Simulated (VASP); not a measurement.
Wanted: the native input for a VASP 6.6.1 run.

```yaml
Task: single point
Functional: PBEsol
Potentials_or_basis: VASP PAW PBE potentials, release 64 (Zn, Se)
Cutoff: 500 eV
k_mesh: 4 × 4 × 4
Occupations: gaussian, width 0.01 eV
Spin: no spin polarisation
Dipole_correction: no
Further_INCAR_settings: ALGO = Normal; EDIFF = 1e-06; NBANDS = 16
```

The structure of ZnSe lies in POSCAR:

```
ZnSe
1.0
    0.0000000000      2.8324246788      2.8324246788
    2.8324246788      0.0000000000      2.8324246788
    2.8324246788      2.8324246788      0.0000000000
Zn Se
1 1
Direct
    0.0000000000      0.0000000000      0.0000000000
    0.2500000000      0.2500000000      0.2500000000
```

The input as run:

INCAR

```
PREC = Accurate
ENCUT = 500
EDIFF = 1E-6
ISMEAR = 0
SIGMA = 0.01
LREAL = False
LASPH = True
NELM = 120
ALGO = Normal
ISIF = 2
LWAVE = False
LCHARG = False
GGA = PS
NBANDS = 16
GGA_COMPAT = False
```

KPOINTS

```
regular mesh
0
Gamma
  4 4 4
```

Potentials or basis: VASP PAW PBE potentials, release 64 (Zn, Se).

The run is started by

```sh
$ cat potpaw_PBE.64/Zn/POTCAR potpaw_PBE.64/Se/POTCAR > POTCAR
$ mpirun -np 1 vasp_std > vasp.out
```

It gave:

* Pressure: -0.4 GPa
* Band gap on the k mesh: 1.16 eV

Caveat: the k points lie up to 0.48 Å⁻¹ apart; the PAW data sets were made with another functional, which shifts forces and pressure a little.

Run time: 8.9 s on 1 thread of Intel(R) Xeon(R) Platinum 8259CL CPU @ 2.50GHz (Skylake/Cascade Lake) (shared host), peak memory 0.16 GiB.
